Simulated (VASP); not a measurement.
GdN:

```
Gd N
1.0
     3.01889    0.00000    0.00000
     0.00000    3.01889    0.00000
     0.00000    0.00000    3.01889
Gd N
1 1
Direct
  0.00000 0.00000 0.00000
  0.50000 0.50000 0.50000
```

Base run:

| Quantity | Value |
| --- | --- |
| Program | VASP 6.6.1 |
| Functional | RPBE |
| Potentials or basis | VASP PAW PBE potentials, release 64 (Gd, N) |
| Cutoff | 600 eV |
| k mesh | 12 × 12 × 12 |
| Occupations | gaussian, width 0.05 eV |
| Spin | collinear spin, ferromagnetic start |
| Starting moments | [7.0, 0.0] μB |

Its results: band gap on the k mesh zero (filled and empty bands overlap); pressure 6.3 GPa; net moment 6.99 μB per cell; site moments Gd +6.76; N -0.03 μB.

**Question.** The run is repeated on the same cell with these changes: functional from RPBE to r2SCAN; cutoff from 600 eV to 800 eV. What comes out?

**Answer.** Band gap on the k mesh zero (filled and empty bands overlap); pressure 0.3 GPa; net moment 7.00 μB per cell; site moments Gd +6.79; N -0.09 μB.

Caveats: the PAW data sets were made with another functional, which shifts forces and pressure a little; spin-orbit coupling is left out, which moves the levels of the heavy elements; a cell with one magnetic atom can't hold antiferromagnetic order, which such compounds often take; semilocal functionals describe open f shells poorly, which spoils levels, moments and volumes; the cell stands under pressure (at least some runs).

Wall-clock times with 2 atoms in the input: RPBE single point, 6.4 min; r2SCAN single point, 19 min. They ran on one MPI rank of virtual AMD Turin. Launch command: `mpirun -np 1 vasp_std > vasp.out`. Each time covers all that its run computed. The hosts were shared with other jobs.
